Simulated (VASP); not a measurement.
The system is Sb.

```
Sb
1.0
     4.99291    0.00000    0.00000
    -2.49645    4.32399    0.00000
     0.00000    0.00000    6.34661
Sb
4
Direct
  0.00000 0.00000 0.25000
  0.00000 0.00000 0.75000
  0.33333 0.66667 0.75000
  0.66667 0.33333 0.25000
```

This isn't the form of Sb at room conditions, which is rhombohedral.

```yaml
Program: VASP 6.6.1
Task: relaxation of cell and atoms
Functional: PBEsol
Potentials_or_basis: VASP PAW PBE potentials, release 64 (Sb)
Cutoff: 500 eV
k_mesh: 6 × 6 × 4
Occupations: gaussian, width 0.1 eV
Spin: no spin polarisation
```

At the start: pressure -0.0 GPa; volume 34.25 Å³/atom.

Task: Where does the relaxation end?

Result: Over 6 steps the energy falls by 15.8 meV/atom and the volume is 33.42 Å³/atom (-2.4 %); space group P6_3/mmc (No. 194, to 0.1 Å) before and after.

Step by step:
| step | energy change (eV) | largest force (eV/Å) | pressure (GPa) | volume (Å³) |
| --- | --- | --- | --- | --- |
| 1 | 0.0000 | 0.0000 | -0.04 | 137.02 |
| 2 | -0.0469 | 0.0000 | -0.68 | 136.81 |
| 3 | -0.0548 | 0.0000 | -0.89 | 136.66 |
| 4 | -0.0606 | 0.0000 | 0.34 | 132.48 |
| 5 | -0.0627 | 0.0000 | -0.10 | 133.87 |
| 6 | -0.0632 | 0.0000 | 0.02 | 133.67 |

Final structure:
```
CELL_PARAMETERS angstrom
5.04424 0.00000 0.00000
-2.52212 4.36844 0.00000
0.00000 0.00000 6.06604
ATOMIC_POSITIONS crystal
Sb 0.00000 0.00000 0.25000
Sb 0.00000 0.00000 0.75000
Sb 0.33333 0.66667 0.75000
Sb 0.66667 0.33333 0.25000
```

Caveat: the PAW data sets were made with another functional, which shifts forces and pressure a little.

Timing: the PBEsol cell relaxation behind this (4 atoms in its input) took 3.2 min of wall time on one MPI rank of AMD EPYC 7R13. The command was `mpirun -np 1 vasp_std > vasp.out`. The host was shared, so the time is rough.
